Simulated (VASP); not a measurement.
# PIr3 (Pm-3m) in VASP: further runs

Runs on PIr3. Level: PBE. Tasks: single point, relaxation of cell and atoms.

Everything below comes from runs of VASP 6.6.1. Logs are shortened: lines on timing, memory, paths and dates and some standing lists are left out, and cuts for length are marked.

## Step 1: The cell of the first run

It takes space group Pm-3m (No. 221, cubic). The conventional cell has a = 4.172 Å, b = 4.172 Å, c = 4.172 Å, α = 90.00°, β = 90.00°, γ = 90.00°. P (site symmetry m-3m) has 6 Ir at 2.09 Å within 2.8 Å. Within 2.8 Å of Ir (site symmetry 4/mmm) lie 2 P at 2.09 Å.

## Step 2: Single point, PBE

Input file INCAR:

```
PREC     = Accurate       # precision mode
ENCUT    = 500            # plane-wave cutoff, eV
EDIFF    = 1E-6           # SCF threshold, eV
ISMEAR   = 0              # smearing method
SIGMA    = 0.1            # smearing width, eV
LREAL    = False          # projectors in reciprocal space
LASPH    = True           # aspherical terms in the spheres
NELM     = 120            # most SCF steps
ALGO     = Normal         # electronic algorithm
ISIF     = 2              # what is computed and relaxed
LWAVE    = False          # write WAVECAR
LCHARG   = False          # write CHGCAR
GGA      = PE             # functional
NBANDS   = 24             # bands
GGA_COMPAT= False
```

Input file KPOINTS:

```
Automatic mesh
0
Gamma
  4 4 4
```

Input file POSCAR:

```
PIr3
1.0
    4.1717383937      0.0000000000      0.0000000000
    0.0000000000      4.1717383937      0.0000000000
    0.0000000000      0.0000000000      4.1717383937
P Ir
1 3
Direct
    0.0000000000      0.0000000000      0.0000000000
    0.5000000000      0.0000000000      0.0000000000
    0.0000000000      0.5000000000      0.0000000000
    0.0000000000      0.0000000000      0.5000000000
```

Potentials or basis: VASP PAW PBE potentials, release 64 (P, Ir).

On the command line:

```sh
> cat potpaw_PBE.64/P/POTCAR potpaw_PBE.64/Ir/POTCAR > POTCAR
> mpirun -np 1 vasp_std > vasp.out
```

OUTCAR:

```text
PREC = Accurate
   ENCUT = 500
   EDIFF = 1E-6
   ISMEAR = 0
   LREAL = False
   LASPH = True
   NELM = 120
   ISIF = 2
   GGA = PE

 ion  position               nearest neighbor table
   1  0.000  0.000  0.000-   2 2.09   3 2.09   4 2.09   4 2.09   3 2.09   2 2.09
   2  0.500  0.000  0.000-   1 2.09   1 2.09   4 2.95   4 2.95   3 2.95   3 2.95   3 2.95   4 2.95
                             4 2.95   3 2.95
   3  0.000  0.500  0.000-   1 2.09   1 2.09   4 2.95   4 2.95   2 2.95   2 2.95   4 2.95   4 2.95
                             2 2.95   2 2.95
   4  0.000  0.000  0.500-   1 2.09   1 2.09   3 2.95   2 2.95   2 2.95   3 2.95   3 2.95   3 2.95
                             2 2.95   2 2.95

  LATTYP: Found a simple cubic cell.
 ALAT       =     4.1717383937

  Lattice vectors:

 A1 = (   4.1717383937,   0.0000000000,   0.0000000000)
 A2 = (   0.0000000000,   4.1717383937,   0.0000000000)
 A3 = (   0.0000000000,   0.0000000000,   4.1717383937)

Analysis of symmetry for initial positions (statically):
=====================================================================
 Subroutine PRICEL returns:
 Original cell was already a primitive cell.

 Routine SETGRP: Setting up the symmetry group for a
 simple cubic supercell.

 Subroutine GETGRP returns: Found 48 space group operations
 (whereof 48 operations were pure point group operations)
 out of a pool of 48 trial point group operations.

The static configuration has the point symmetry O_h .

Analysis of symmetry for dynamics (positions and initial velocities):
=====================================================================
 Subroutine PRICEL returns:
 Original cell was already a primitive cell.

 Routine SETGRP: Setting up the symmetry group for a
 simple cubic supercell.

 Subroutine GETGRP returns: Found 48 space group operations
 (whereof 48 operations were pure point group operations)
 out of a pool of 48 trial point group operations.

The dynamic configuration has the point symmetry O_h .

 Subroutine INISYM returns: Found 48 space group operations
 (whereof 48 operations are pure point group operations),
 and found     1 'primitive' translations

----------------------------------------------------------------------------------------

                                     Primitive cell

  volume of cell :      72.6024

  direct lattice vectors                    reciprocal lattice vectors
     4.171738394  0.000000000  0.000000000     0.239708224  0.000000000  0.000000000
     0.000000000  4.171738394  0.000000000     0.000000000  0.239708224  0.000000000
     0.000000000  0.000000000  4.171738394     0.000000000  0.000000000  0.239708224

  length of vectors
     4.171738394  4.171738394  4.171738394     0.239708224  0.239708224  0.239708224

  position of ions in fractional coordinates (direct lattice)
     0.000000000  0.000000000  0.000000000
     0.500000000  0.000000000  0.000000000
     0.000000000  0.500000000  0.000000000
     0.000000000  0.000000000  0.500000000

  ion indices of the primitive-cell ions
   primitive index   ion index
                 1           1
                 2           2
                 3           3
                 4           4

----------------------------------------------------------------------------------------

 KPOINTS: Automatic mesh

Automatic generation of k-mesh.
 Grid dimensions read from file:
 generate k-points for:    4    4    4

 Generating k-lattice:

  Cartesian coordinates                     Fractional coordinates (reciprocal lattice)
     0.059927056  0.000000000  0.000000000     0.250000000  0.000000000  0.000000000
     0.000000000  0.059927056  0.000000000     0.000000000  0.250000000  0.000000000
     0.000000000  0.000000000  0.059927056     0.000000000  0.000000000  0.250000000

  Length of vectors
     0.059927056  0.059927056  0.059927056

  Shift w.r.t. Gamma in fractional coordinates (k-lattice)
     0.000000000  0.000000000  0.000000000

 Subroutine IBZKPT returns following result:
 ===========================================

 Found     10 irreducible k-points:

 Following reciprocal coordinates:
            Coordinates               Weight
  0.000000  0.000000  0.000000      1.000000
  0.250000  0.000000  0.000000      6.000000
  0.500000  0.000000  0.000000      3.000000
  0.250000  0.250000  0.000000     12.000000
  0.500000  0.250000  0.000000     12.000000
  0.500000  0.500000  0.000000      3.000000
  0.250000  0.250000  0.250000      8.000000
  0.500000  0.250000  0.250000     12.000000
  0.500000  0.500000  0.250000      6.000000
  0.500000  0.500000  0.500000      1.000000
   k-points           NKPTS =     10   k-points in BZ     NKDIM =     10   number of bands    NBANDS=     24
   number of dos      NEDOS =    301   number of ions     NIONS =      4
   total plane-waves  NPLWV =  27000
   dimension x,y,z NGX =    30 NGY =   30 NGZ =   30
   dimension x,y,z NGXF=    60 NGYF=   60 NGZF=   60
   ions per type =               1   3
   NGX,Y,Z   is equivalent  to a cutoff of  11.96, 11.96, 11.96 a.u.
   NGXF,Y,Z  is equivalent  to a cutoff of  23.91, 23.91, 23.91 a.u.
 SYSTEM =  unknown system
   PREC   = accura    normal or accurate (medium, high low for compatibility)
   ISTART =      0    job   : 0-new  1-cont  2-samecut
   ICHARG =      2    charge: 1-file 2-atom 10-const
   ISPIN  =      1    spin polarized calculation?
   LNONCOLLINEAR =      F non collinear calculations
   LSORBIT =      F    spin-orbit coupling
   LASPH  =      T    aspherical Exc in radial PAW
   ENCUT  =  500.0 eV  36.75 Ry    6.06 a.u.   7.61  7.61  7.61*2*pi/ulx,y,z
   NELM   =    120;   NELMIN=  2; NELMDL= -5     # of ELM steps
   EDIFF  = 0.1E-05   stopping-criterion for ELM
   LREAL  =      F    real-space projection
   EDIFFG = 0.1E-04   stopping-criterion for IOM
   NSW    =      0    number of steps for IOM
   IBRION =     -1    ionic relax: 0-MD 1-quasi-New 2-CG
   NFREE  =      0    steps in history (QN), initial steepest desc. (CG)
   ISIF   =      2    stress and relaxation
   ISYM   =      2    0-nonsym 1-usesym 2-fastsym
   POTIM  = 0.5000    time-step for ionic-motion
   TEBEG  =    0.0;   TEEND  =   0.0 temperature during run
   PSTRESS=    0.0 pullay stress
   NELECT =      32.0000    total number of electrons
   NUPDOWN=      -1.0000    fix difference up-down
   EMIN   =  10.00;   EMAX   =-10.00  energy-range for DOS
   EFERMI =   0.00;   METHOD = LEGACY
   ISMEAR =     0;   SIGMA  =   0.10  broadening in eV -4-tet -1-fermi 0-gaus
   EFERMI_NEDOS =   21; number of points for ismear=-14 and -15
   IALGO  =     38    algorithm
   IMIX   =      4    mixing-type and parameters
     AMIX     =   0.40;   BMIX     =  1.00
     AMIX_MAG =   1.60;   BMIX_MAG =  1.00
  volume/ion in A,a.u.               =      18.15       122.49
  Fermi-wavevector in a.u.,A,eV,Ry     =   1.245875  2.354362 21.119020  1.552204
  Thomas-Fermi vector in A             =   2.380078
   LORBIT       =      0    0 simple, 1 ext, 2 COOP (PROOUT), +10 PAW based schemes
   GGA     = PE    functional components
   LHFCALC =     F    Hartree Fock is set to
   AEXX    =    0.0000 exact exchange contribution
   IVDW    =     0    specifies the selected vdW correction
   LEPSILON=     F    determine dielectric tensor
   LRPA    =     F    only Hartree local field effects (RPA)
 non-spin polarized calculation
 Gauss-broadening in eV      SIGMA  =   0.10
  energy-cutoff  :      500.00
  volume of cell :       72.60
 maximum number of plane-waves:      1856
   NGX = 15   NGY = 15   NGZ = 15

 number of electron      32.0000009 magnetization

 Free energy of the ion-electron system (eV)
  ---------------------------------------------------
  ext. energy  EPLUGINS =         0.00000000
  ---------------------------------------------------
  free energy    TOTEN  =       -26.72365600 eV

  energy without entropy =      -26.69618733  energy(sigma->0) =      -26.70992166

 E-fermi :   5.9219     XC(G=0): -11.3800

 val. band max:        5.9094557331   @ k =   0.5000   0.5000   0.0000
 cond. band min:       5.9493963242   @ k =   0.2500   0.2500   0.0000
 fundamental gap:      0.0399405911
 Fermi energy:         5.9218864372

 k-point     1 :       0.0000    0.0000    0.0000
  band No.  band energies     occupation
      1      -9.8057      2.00000
      2       0.2690      2.00000
      3       0.2690      2.00000
      4       0.2690      2.00000
      5       0.7064      2.00000
      6       2.3185      2.00000
[... 16 lines left out ...]
     23      13.5089      0.00000
     24      13.5089      0.00000

 k-point     2 :       0.2500    0.0000    0.0000
  band No.  band energies     occupation
      1      -9.3126      2.00000
      2      -0.8038      2.00000
      3       0.3493      2.00000
      4       0.3508      2.00000
      5       0.3508      2.00000
      6       1.2218      2.00000
[... 16 lines left out ...]
     23      14.1709      0.00000
     24      14.1709      0.00000

 k-point     3 :       0.5000    0.0000    0.0000
  band No.  band energies     occupation
      1      -8.6689      2.00000
      2      -2.5909      2.00000
      3       0.4350      2.00000
      4       0.4618      2.00000
      5       0.4618      2.00000
      6       1.9177      2.00000
[... 16 lines left out ...]
     23      15.2637      0.00000
     24      15.2637      0.00000
[... 136 lines left out ...]
 k-point     9 :       0.5000    0.5000    0.2500
  band No.  band energies     occupation
      1      -6.6050      2.00000
      2      -3.4887      2.00000
      3      -3.4887      2.00000
      4      -1.8789      2.00000
      5       2.6887      2.00000
      6       2.7831      2.00000
[... 16 lines left out ...]
     23      13.3237      0.00000
     24      15.1335      0.00000

 k-point    10 :       0.5000    0.5000    0.5000
  band No.  band energies     occupation
      1      -5.3101      2.00000
      2      -3.7299      2.00000
      3      -3.7299      2.00000
      4      -3.7299      2.00000
      5       2.3490      2.00000
      6       3.1249      2.00000
[... 16 lines left out ...]
     23      15.0852      0.00000
     24      16.6157      0.00000

------------------------ aborting loop because EDIFF is reached ----------------------------------------

  FORCE on cell =-STRESS in cart. coord.  units (eV):
  Direction    XX          YY          ZZ          XY          YZ          ZX
  --------------------------------------------------------------------------------------
  -------------------------------------------------------------------------------------
  Total       13.6573648     13.6573648     13.6573648     -0.0000000      0.0000000      0.0000000
  in kB      301.3882340    301.3882340    301.3882340     -0.0000000      0.0000000      0.0000000
  external PRESSURE =     301.3882340 kB  Pullay stress =       0.0000000 kB

 VOLUME and BASIS-vectors are now :
 -----------------------------------------------------------------------------
  energy-cutoff  :      500.00
  volume of cell :       72.60
      direct lattice vectors                 reciprocal lattice vectors
     4.171738394  0.000000000  0.000000000     0.239708224  0.000000000  0.000000000
     0.000000000  4.171738394  0.000000000     0.000000000  0.239708224  0.000000000
     0.000000000  0.000000000  4.171738394     0.000000000  0.000000000  0.239708224

 POSITION                                       TOTAL-FORCE (eV/Angst)
 -----------------------------------------------------------------------------------
      0.00000      0.00000      0.00000         0.000000      0.000000      0.000000
      2.08587      0.00000      0.00000         0.000000      0.000000      0.000000
      0.00000      2.08587      0.00000         0.000000      0.000000      0.000000
      0.00000      0.00000      2.08587         0.000000      0.000000      0.000000
 -----------------------------------------------------------------------------------
    total drift:                                0.000000      0.000000      0.000000

  FREE ENERGIE OF THE ION-ELECTRON SYSTEM (eV)
  ---------------------------------------------------
  free  energy   TOTEN  =       -26.7236560004 eV

  energy  without entropy=      -26.6961873278  energy(sigma->0) =      -26.70992166
```

It took 16 s on 1 thread of Intel Xeon (Emerald Rapids), shared host; peak memory 0.17 GiB.

What came out:

```
Free energy            : -26.7237 eV
Pressure               : 30.1 GPa
Band gap on the k mesh : zero (bands 16 and 17 overlap by 0.85 eV)
```

Levels at points of the mesh, in eV from the Fermi level:
```csv
k point,band 14,band 15,band 16,band 17,band 18,band 19
"(0.00, 0.00, 0.00)",-0.73,-0.73,0.58,0.58,0.58,1.07
"(0.50, 0.00, 0.00)",-0.80,-0.80,-0.52,0.58,1.61,1.61
"(0.50, 0.50, 0.00)",-1.53,-1.15,-0.01,1.66,1.66,1.87
"(0.50, 0.50, 0.50)",0.60,0.60,0.60,1.08,1.08,1.08
```

Caveat: the k points lie up to 0.38 Å⁻¹ apart, too coarse for converged energies and pressures of a metal; spin-orbit coupling is left out, which moves the levels of the heavy elements.

## Step 3: Relaxation of cell and atoms, PBE

This run uses another cell than the first one, of 20.83 Å³/atom.

Input file INCAR:

```
SYSTEM = PIr3
PREC = Accurate
ENCUT = 500
EDIFF = 1E-7
ISMEAR = 0
SIGMA = 0.1
LREAL = .FALSE.
LASPH = .TRUE.
NELM = 120
ALGO = Normal
ISIF = 3
LWAVE = .FALSE.
LCHARG = .FALSE.
GGA = PE
IBRION = 2
NSW = 100
EDIFFG = -0.01
GGA_COMPAT = .FALSE.
NELMIN = 4
```

Input file KPOINTS:

```
Automatic mesh
0
G
  10 10 10
  0 0 0
```

Input file POSCAR:

```
PIr3
1.0
    4.3678669692      0.0000000000      0.0000000000
    0.0000000000      4.3678669692      0.0000000000
    0.0000000000      0.0000000000      4.3678669692
P Ir
1 3
Direct
    0.0000000000      0.0000000000      0.0000000000
    0.5000000000      0.0000000000      0.0000000000
    0.0000000000      0.5000000000      0.0000000000
    0.0000000000      0.0000000000      0.5000000000
```

Potentials or basis: VASP PAW PBE potentials, release 64 (P, Ir).

On the command line:

```sh
> cat potpaw_PBE.64/P/POTCAR potpaw_PBE.64/Ir/POTCAR > POTCAR
> mpirun -np 1 vasp_std > vasp.out
```

Wall time 2.3 min (1 thread of Intel Xeon 8481C, shared host); peak memory 0.24 GiB.

Results (log left out):

- Free energy: -27.5788 eV
- Relaxed volume: 20.96 Å³/atom
- Relaxed cell: a = 4.377 Å, b = 4.377 Å, c = 4.377 Å, α = 90.00°, β = 90.00°, γ = 90.00°
- Space group after relaxing (to 0.1 Å): Pm-3m (No. 221)
- Energy gained by relaxing: 0.4 meV/atom
- Ionic steps: 3
- Pressure after relaxing: 0.0 GPa
- Band gap on the k mesh: zero (bands 16 and 17 overlap by 0.71 eV)

The path:
```csv
step,energy change (eV),largest force (eV/Å),pressure (GPa),volume (Å³)
1,0.0000,0.0000,0.91,83.33
2,0.0032,0.0000,-1.58,84.77
3,-0.0014,0.0000,0.01,83.84
```

Final structure:
```cif
data_structure
_symmetry_space_group_name_H-M 'P 1'
_symmetry_Int_Tables_number 1
_cell_length_a 4.3767
_cell_length_b 4.3767
_cell_length_c 4.3767
_cell_angle_alpha 90.000
_cell_angle_beta 90.000
_cell_angle_gamma 90.000
_cell_volume 83.84
loop_
_atom_site_label
_atom_site_type_symbol
_atom_site_fract_x
_atom_site_fract_y
_atom_site_fract_z
_atom_site_occupancy
P1 P 0.00000 0.00000 0.00000 1
Ir1 Ir 0.50000 0.00000 0.00000 1
Ir2 Ir 0.00000 0.50000 0.00000 1
Ir3 Ir 0.00000 0.00000 0.50000 1
```

Levels at points of the mesh, in eV from the Fermi level:
```
           k point  band 13  band 14  band 15  band 16  band 17  band 18  band 19  band 20
(0.00, 0.00, 0.00)    -0.59    -0.59    -0.59     0.35     0.35     0.35     0.79     4.58
(0.50, 0.00, 0.00)    -0.87    -0.65    -0.65    -0.43     0.35     1.15     1.15     4.16
(0.50, 0.50, 0.00)    -1.40    -1.29    -0.92    -0.04     1.25     1.25     1.90     2.58
(0.50, 0.50, 0.50)    -0.09     0.40     0.40     0.40     1.39     1.39     1.39     2.47
```

Caveat: spin-orbit coupling is left out, which moves the levels of the heavy elements.

## Step 4: Relaxation of cell and atoms, PBE

Input file INCAR:

```
PREC = Accurate
ENCUT = 500
EDIFF = 1E-7
ISMEAR = 0
SIGMA = 0.1
LREAL = F
LASPH = T
NELM = 120
ALGO = Normal
ISIF = 3
LWAVE = F
LCHARG = F
GGA = PE
IBRION = 2
NSW = 90
EDIFFG = -0.04
GGA_COMPAT = F
NELMIN = 4
```

Input file KPOINTS:

```
Automatic mesh
0
Gamma
  4 4 4
```

Input file POSCAR:

```
PIr3
1.0
    4.1717383937      0.0000000000      0.0000000000
    0.0000000000      4.1717383937      0.0000000000
    0.0000000000      0.0000000000      4.1717383937
P Ir
1 3
Direct
    0.0000000000      0.0000000000      0.0000000000
    0.5000000000      0.0000000000      0.0000000000
    0.0000000000      0.5000000000      0.0000000000
    0.0000000000      0.0000000000      0.5000000000
```

On the command line:

```sh
> cat potpaw_PBE.64/P/POTCAR potpaw_PBE.64/Ir/POTCAR > POTCAR
> mpirun -np 1 vasp_std > vasp.out
```

Run time: 65 s. Hardware: 1 thread of Intel Xeon 8481C, shared host; peak memory 0.18 GiB.

Results (log left out):

* Free energy: -27.6352 eV
* Relaxed volume: 20.94 Å³/atom
* Relaxed cell: a = 4.375 Å, b = 4.375 Å, c = 4.375 Å, α = 90.00°, β = 90.00°, γ = 90.00°
* Space group after relaxing (to 0.1 Å): Pm-3m (No. 221)
* Energy gained by relaxing: 227.9 meV/atom
* Ionic steps: 5
* Pressure after relaxing: 0.0 GPa
* Band gap on the k mesh: zero (bands 16 and 17 overlap by 0.63 eV)

Step by step:
```csv
step,energy change (eV),largest force (eV/Å),pressure (GPa),volume (Å³)
1,0.0000,0.0000,30.14,72.60
2,1.9213,0.0000,-21.29,114.71
3,-0.9015,0.0000,-2.31,85.11
4,-0.9111,0.0000,-0.49,84.03
5,-0.9115,0.0000,0.00,83.75
```

Final structure:
```
CELL_PARAMETERS angstrom
4.37511 0.00000 0.00000
0.00000 4.37511 0.00000
0.00000 0.00000 4.37511
ATOMIC_POSITIONS crystal
P 0.00000 0.00000 0.00000
Ir 0.50000 0.00000 0.00000
Ir 0.00000 0.50000 0.00000
Ir 0.00000 0.00000 0.50000
```

Levels at points of the mesh, in eV from the Fermi level:
```tsv
k point	band 13	band 14	band 15	band 16	band 17	band 18	band 19	band 20
(0.00, 0.00, 0.00)	-0.57	-0.57	-0.57	0.38	0.38	0.38	0.81	4.61
(0.50, 0.00, 0.00)	-0.85	-0.62	-0.62	-0.41	0.39	1.19	1.19	4.20
(0.50, 0.50, 0.00)	-1.37	-1.25	-0.91	-0.02	1.29	1.29	1.93	2.62
(0.50, 0.50, 0.50)	-0.07	0.43	0.43	0.43	1.42	1.42	1.42	2.51
```

Caveat: the k points lie up to 0.36 Å⁻¹ apart in the final cell, too coarse for converged energies and pressures of a metal; the volume moved by over 15 % at a fixed basis, so the end points are rough; spin-orbit coupling is left out, which moves the levels of the heavy elements.

## Step 5: Summary

| task | cell | k mesh | gap on the mesh (eV) | pressure (GPa) | relaxed volume (Å³/atom) |
| --- | --- | --- | --- | --- | --- |
| single point | a = 4.172 Å, 4 atoms | 4 × 4 × 4 | none | 30.1 | - |
| relaxation of cell and atoms | relaxed from a = 4.368 Å, 4 atoms | 10 × 10 × 10 | none | 0.0 | 20.96 |
| relaxation of cell and atoms | relaxed from a = 4.172 Å, 4 atoms | 4 × 4 × 4 | none | 0.0 | 20.94 |

Alike in all rows: level PBE; potentials or basis VASP PAW PBE potentials, release 64 (P, Ir); no spin polarisation; cutoff (eV) 500; smearing gaussian 0.1 eV.

Caveats: some runs use coarse meshes; spin-orbit coupling is left out, which moves the levels of the heavy elements; the volume moved by over 15 % at a fixed basis, so the end points are rough (at least some runs).

Total energies depend on the potentials used, so only differences within one code and one set of settings carry meaning.

The gap in the log of VASP goes by the Fermi energy; the results here count the filled bands.